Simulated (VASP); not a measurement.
Set up this calculation in VASP 6.6.1, as the native input.

| Quantity | Value |
| --- | --- |
| Task | single point |
| Functional | PBE |
| Potentials or basis | VASP PAW PBE potentials, release 64 (Ca_sv, Se) |
| Cutoff | 520 eV |
| k mesh | 6 × 6 × 6 |
| Occupations | gaussian, width 0.02 eV |
| Spin | no spin polarisation |
| Dipole correction | no |
| Further INCAR settings | ALGO = Normal; EDIFF = 1e-06; NBANDS = 15 |

The structure of CaSe lies in POSCAR:

```
CaSe
1.0
    0.0000000000      3.2989770000      3.2989770000
    3.2989770000      0.0000000000      3.2989770000
    3.2989770000      3.2989770000      0.0000000000
Ca Se
1 1
Direct
    0.0000000000      0.0000000000      0.0000000000
    0.7500000000      0.7500000000      0.7500000000
```

This cell differs from its parent crystal: strained.

The input as run:

INCAR

```
SYSTEM = CaSe
  PREC = Accurate
  ENCUT = 520
  EDIFF = 1E-6
  ISMEAR = 0
  SIGMA = 0.02
  LREAL = .False.
  LASPH = .True.
  NELM = 80
  ALGO = Normal
  ISIF = 2
  LWAVE = .False.
  LCHARG = .False.
  GGA = PE
  NBANDS = 15
```

KPOINTS

```
regular mesh
0
Gamma
  6 6 6
  0 0 0
```

Potentials or basis: VASP PAW PBE potentials, release 64 (Ca_sv, Se).

The run is started by

```bash
$ cat potpaw_PBE.64/Ca_sv/POTCAR potpaw_PBE.64/Se/POTCAR > POTCAR
$ mpirun -np 1 vasp_std > vasp.out
```

It gave:

```yaml
Pressure: 0.0 GPa
Band_gap_on_the_k_mesh: 3.15 eV, indirect (least direct gap 3.24 eV)
```

Caveat: the cell differs from its parent crystal (strained).

Run time: 13 s on 1 thread of Intel(R) Xeon(R) Platinum 8375C CPU @ 2.90GHz (Ice Lake) (shared host), peak memory 0.21 GiB.
